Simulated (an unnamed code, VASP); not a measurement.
## Two plane-wave programs on Zn4SO3

The input INCAR:

```
  PREC = Accurate
  ENCUT = 600
  EDIFF = 1E-6
  ISMEAR = 0
  SIGMA = 0.1
  LREAL = F
  LASPH = T
  NELM = 100
  ALGO = Normal
  ISIF = 3
  LWAVE = F
  LCHARG = F
  GGA = PE
  IBRION = 2
  NSW = 90
  EDIFFG = -0.04
```

Contents of KPOINTS:

```
Automatic mesh
0
Gamma
  4 4 4
```

The input POSCAR:

```
Zn4SO3
1.0
    4.7042499900      0.0000000000      0.0000000000
    0.0000000000      4.7042499900      0.0000000000
    0.0000000000      0.0000000000      4.7042499900
Zn S O
4 1 3
Direct
    0.7500000000      0.7500000000      0.7500000000
    0.7500000000      0.2500000000      0.2500000000
    0.2500000000      0.7500000000      0.2500000000
    0.2500000000      0.2500000000      0.7500000000
    0.5000000000      0.5000000000      0.5000000000
    0.0000000000      0.0000000000      0.5000000000
    0.0000000000      0.5000000000      0.0000000000
    0.5000000000      0.0000000000      0.0000000000
```

Input for the unnamed code:

```yaml
crystal:
  lattice:
    - [4.70424999, 0.0, 0.0]
    - [0.0, 4.70424999, 0.0]
    - [0.0, 0.0, 4.70424999]
  atoms:
    - { symbol: Zn, position: [0.75, 0.75, 0.75] }
    - { symbol: Zn, position: [0.75, 0.25, 0.25] }
    - { symbol: Zn, position: [0.25, 0.75, 0.25] }
    - { symbol: Zn, position: [0.25, 0.25, 0.75] }
    - { symbol: S, position: [0.5, 0.5, 0.5] }
    - { symbol: O, position: [0.0, 0.0, 0.5] }
    - { symbol: O, position: [0.0, 0.5, 0.0] }
    - { symbol: O, position: [0.5, 0.0, 0.0] }
basis:
  ecutwfc: 420
kpoints:
  mp_grid: { grid: [4, 4, 4] }
hamiltonian:
  xc: pbe
scf:
  occupations: { method: gaussian, width: 0.1 }
  lower_state_search: "off"
output:
  forces: true
  stress: true
  eigenvalues: true
relax:
  adjacent_minimum: "off"
  f_tol: 0.04
  max_steps: 70
  cell: { stress_tol: 0.4 }
```

Alike in both runs: task relaxation of cell and atoms; functional PBE; k mesh 4 × 4 × 4; occupations gaussian, width 0.1 eV; no spin polarisation.

|  | VASP | unnamed code |
| --- | --- | --- |
| version | VASP 6.6.1 | unnamed code |
| potentials or method | VASP PAW PBE potentials, release 64 (Zn, S, O) | scalar-relativistic, plane waves, PAW |
| plane-wave cutoff (eV) | 600 | 420 |
| valence electrons in the cell | 72 | 72 |

The unnamed code gave:

```
gap on the k mesh at the Fermi level, each at its own relaxed structure (eV)  : 0.43
relaxed volume (Å³/atom)                                                      : 14.00
relaxed length of the cell vector where the two differ most in proportion (Å) : 4.821
```

**Question.** What did VASP give for the same quantities?

**Answer.** gap on the k mesh at the Fermi level, each at its own relaxed structure (eV): 0.42; relaxed volume (Å³/atom): 14.06; relaxed length of the cell vector where the two differ most in proportion (Å): 4.828.

Time and hardware:

- unnamed code: 30 s of wall time on 1 thread of an Arm Neoverse V2, started by `dft run input.yaml --threads 1 --pin off --max-ram 2048MiB --backend cpu --events-out ev --progress --plain --runs-dir out`.

Each run was timed once on a shared host, so it is rough. The unnamed code's time covers its whole relaxation, of 7 steps. The unnamed code was a development build.
